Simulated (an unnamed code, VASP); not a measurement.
ZnS: VASP beside the unnamed code

INCAR

```
SYSTEM = ZnS
ALGO = Normal
EDIFF = 1E-6
ENCUT = 500
GGA = PE
GGA_COMPAT = .FALSE.
ISIF = 2
ISMEAR = 0
LASPH = .TRUE.
LCHARG = .FALSE.
LREAL = .FALSE.
LWAVE = .FALSE.
NBANDS = 46
NELM = 120
PREC = Accurate
SIGMA = 0.05
```

Contents of KPOINTS:

```
k-points
0
G
  7 7 3
  0 0 0
```

Contents of POSCAR:

```
ZnS
1.0
   -2.7215639849     -2.7215639849      0.0000000000
    2.7215639849     -2.7215639849      0.0000000000
    0.8164691955     -0.8164691955     10.8862559397
Zn S
4 4
Direct
    0.0000000000      0.7187500000      0.9375000000
    0.5000000000      0.4437500000      0.1875000000
    0.0000000000     -0.1312500000      0.4375000000
    0.5000000000      0.2937500000      0.6875000000
    0.5000000000     -0.0937500000      0.3125000000
    0.0000000000      0.3312500000      0.5625000000
    0.5000000000     -0.2437500000      0.8125000000
    0.0000000000      0.4812500000      0.0625000000
```

Input for the unnamed code:

```yaml
crystal:
  lattice:
    - [-2.7215639849, -2.7215639849, 0.0]
    - [2.7215639849, -2.7215639849, 0.0]
    - [0.8164691955, -0.8164691955, 10.8862559397]
  atoms:
    - { symbol: Zn, position: [0.0, 0.71875, 0.9375] }
    - { symbol: Zn, position: [0.5, 0.44375, 0.1875] }
    - { symbol: Zn, position: [0.0, -0.13125, 0.4375] }
    - { symbol: Zn, position: [0.5, 0.29375, 0.6875] }
    - { symbol: S, position: [0.5, -0.09375, 0.3125] }
    - { symbol: S, position: [0.0, 0.33125, 0.5625] }
    - { symbol: S, position: [0.5, -0.24375, 0.8125] }
    - { symbol: S, position: [0.0, 0.48125, 0.0625] }
basis:
  ecutwfc: 420
kpoints:
  mp_grid: { grid: [7, 7, 3] }
hamiltonian:
  xc: pbe
scf:
  occupations: { method: gaussian, width: 0.05 }
output:
  forces: true
  stress: true
  eigenvalues: true
```

Alike in both runs: task single point; functional PBE; k mesh 7 × 7 × 3; occupations gaussian, width 0.05 eV; no spin polarisation.

```csv
,VASP,unnamed code
version,VASP 6.6.1,unnamed code
potentials or method,"VASP PAW PBE potentials, release 64 (Zn, S)","scalar-relativistic, plane waves, PAW"
plane-wave cutoff (eV),500,420
valence electrons in the cell,72,72
```

VASP gave:

```
gap on the k mesh at the Fermi level (eV)                     : 1.96
least direct gap on the mesh (eV)                             : 1.96
pressure (GPa)                                                : 17.6
traceless stress, the component that is largest in VASP (GPa) : 22.33
rms of the force components (eV/Å)                            : 9.215
```

Question: Estimate the unnamed code's values.

Answer: gap on the k mesh at the Fermi level (eV): 1.94; least direct gap on the mesh (eV): 1.94; pressure (GPa): 16.6; traceless stress, the component that is largest in VASP (GPa): 21.31; rms of the force components (eV/Å): 8.757.

Atom by atom the forces differ by 0.458 eV/Å (rms over components). With one functional, cell and mesh, what is left measures potentials, basis and numerics.

Time and hardware:

- unnamed code: 16 s of wall time on 2 threads of an Arm Neoverse V2, started by `dft run input.yaml --threads 2 --pin off --max-ram 5120MiB --backend cpu --events-out ev --progress --plain --runs-dir out`.

Each run was timed once on a shared host, so it is rough. A time includes anything else that the run computed. The unnamed code was a development build. These times show the scale of the cost.
